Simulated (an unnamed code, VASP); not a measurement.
One calculation of CdSe, two programs

```
Cd Se
1.0
     4.30214    0.00000    0.00000
    -2.15107    3.72576    0.00000
     0.00000    0.00000    7.02146
Cd Se
2 2
Direct
  0.33333 0.66667 0.99081
  0.66667 0.33333 0.49081
  0.33333 0.66667 0.38519
  0.66667 0.33333 0.88519
```

Change from the starting cell: polar distortion scaled by 0.85.

Alike in both runs: task single point; functional LDA; k mesh 9 × 9 × 6; no spin polarisation.

|  | VASP | unnamed code |
| --- | --- | --- |
| version | VASP 6.6.1 | unnamed code |
| potentials or method | VASP PAW LDA potentials, release 64 (Cd, Se), cutoff 520 eV | scalar-relativistic, plane waves, PAW |
| occupations | gaussian, width 0.01 eV | fixed |
| valence electrons in the cell | 36 | 72 |

|  | VASP | unnamed code | unnamed code less VASP |
| --- | --- | --- | --- |
| gap on the k mesh at the Fermi level (eV) | 0.50 | 0.47 | -0.024 |
| least direct gap on the mesh (eV) | 0.50 | 0.47 | -0.024 |
| pressure (GPa) | -1.2 | -1.6 | -0.44 |
| traceless stress, the component that is largest in VASP (GPa) | -2.01 | -1.87 | +0.137 |
| rms of the force components (eV/Å) | 0.264 | 0.253 | -0.0113 |

LDA's correlation is that of Perdew and Zunger in VASP and of Perdew and Wang (1992) in the unnamed code. Atom by atom the forces differ by 0.011 eV/Å (rms over components). VASP's potentials hold 36 valence electrons a cell and the unnamed code's 72, so a difference there can come from the potentials and not from the codes.

How long it took:

|  | VASP | unnamed code |
| --- | --- | --- |
| wall time | not given | 10 s |
| run on | 1 core | 4 threads |
| processor | AMD EPYC 9R45 (Zen 5) | Intel Xeon 6975P-C (Granite Rapids) |
| launch command | `mpirun -np 1 vasp_std > vasp.out` | `dft run input.yaml --threads 4 --pin off --max-ram 10240MiB --backend cpu --events-out ev --progress --plain --runs-dir out` |

Each run was timed once on a shared host, so it is rough. A time includes anything else that the run computed. The unnamed code was a development build.
